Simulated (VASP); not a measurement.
**ZrB: single point with LDA+U**

Crystal: ZrB.

```
CELL_PARAMETERS angstrom
0.00000 2.42078 2.42078
2.42078 0.00000 2.42078
2.42078 2.42078 0.00000
ATOMIC_POSITIONS crystal
Zr 0.00000 0.00000 0.00000
B 0.50000 0.50000 0.50000
```

| Item | Value |
| --- | --- |
| Program | VASP 6.6.1 |
| Task | single point |
| Functional | LDA |
| Potentials or basis | VASP PAW LDA potentials, release 64 (Zr_sv, B_h) |
| Cutoff | 1230 eV |
| k mesh | 10 × 10 × 10 |
| Occupations | fermi-dirac, width 0.05 eV |
| Spin | no spin polarisation |
| Hubbard terms | Zr d U = 1.0 eV |

```yaml
Pressure: 1.4 GPa
Band_gap_on_the_k_mesh: zero (an odd number of electrons rules out a gap without spin polarisation)
```

Levels at points of the mesh, in eV from the Fermi level:
```
           k point  band 5  band 6  band 7  band 8  band 9  band 10  band 11  band 12
(0.00, 0.00, 0.00)   -8.09    1.84    1.84    1.84    3.31     3.31     3.47     3.47
(0.50, 0.00, 0.00)   -3.97   -3.92   -1.20   -1.20    5.11     5.11     6.40     7.64
(0.50, 0.50, 0.00)   -6.09   -0.81   -0.73    2.11    2.11     4.82     6.10     6.10
```

Eigenvalues of the final occupation matrices:
```csv
site,spin,trace,eigenvalues
site 1 d,1,0.85,0.13 0.13 0.13 0.23 0.23
site 1 d,2,0.85,0.13 0.13 0.13 0.23 0.23
```

Run time: 58 s on 1 thread of Intel(R) Xeon(R) Platinum 8259CL CPU @ 2.50GHz (Skylake/Cascade Lake), with other jobs on the host, peak memory 0.24 GiB.

Caveat: an odd number of electrons without spin polarisation forces a metal; a magnetic or distorted state may lie lower; U without spin polarisation on a metal has little footing; the U is typed as a test and isn't derived for this compound.
